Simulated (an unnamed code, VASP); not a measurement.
# Two plane-wave programs on AlN

```
Al N
1.0
    -3.11356    0.00000    0.00000
     0.00000    5.39284    0.00000
     1.55678   -2.69642   -4.98335
Al N
4 4
Direct
  0.01620 0.33619 0.99849
  0.51620 0.83619 0.99849
  0.23229 0.91230 0.49849
  0.73229 0.41230 0.49849
  0.79311 0.14938 0.61652
  0.29311 0.64938 0.61652
  0.07341 0.71714 0.11652
  0.57341 0.21714 0.11652
```

Change from the starting cell: mode 4 frozen in at -0.053 Å and mode 15 at +0.042 Å (largest displacements).

Alike in both runs: task single point; functional PBEsol; k mesh 8 × 8 × 8; occupations gaussian, width 0.05 eV; no spin polarisation.

```csv
,VASP,unnamed code
version,VASP 6.6.1,unnamed code
potentials or method,"VASP PAW PBE potentials, release 64 (Al, N)","scalar-relativistic, plane waves, PAW"
plane-wave cutoff (eV),520,520
valence electrons in the cell,32,32
```

|  | VASP | unnamed code | unnamed code less VASP |
| --- | --- | --- | --- |
| gap on the k mesh at the Fermi level (eV) | 4.07 | 4.05 | -0.016 |
| least direct gap on the mesh (eV) | 4.07 | 4.05 | -0.016 |
| pressure (GPa) | 0.5 | 0.5 | -0.02 |
| traceless stress, the component that is largest in VASP (GPa) | 5.37 | 5.30 | -0.074 |
| rms of the force components (eV/Å) | 0.580 | 0.575 | -0.0052 |

VASP's potentials were made for PBE, not for PBEsol, and the unnamed code warns of the same on its side. Atom by atom the forces differ by 0.005 eV/Å (rms over components). The functional is the same, so the differences come from potentials, cutoffs and numerics.

Run times:

|  | VASP | unnamed code |
| --- | --- | --- |
| wall time | not given | 15 s |
| run on | 1 core | 2 threads |
| processor | AMD EPYC 9R45 (Zen 5) | Arm Neoverse V1 |
| launch command | `mpirun -np 1 vasp_std > vasp.out` | `dft run input.yaml --threads 2 --pin off --max-ram 4096MiB --backend cpu --events-out ev --progress --plain --runs-dir out` |

Each run was timed once on a host shared with other jobs, which can slow it. A time includes anything else that the run computed. The unnamed code was a development build.
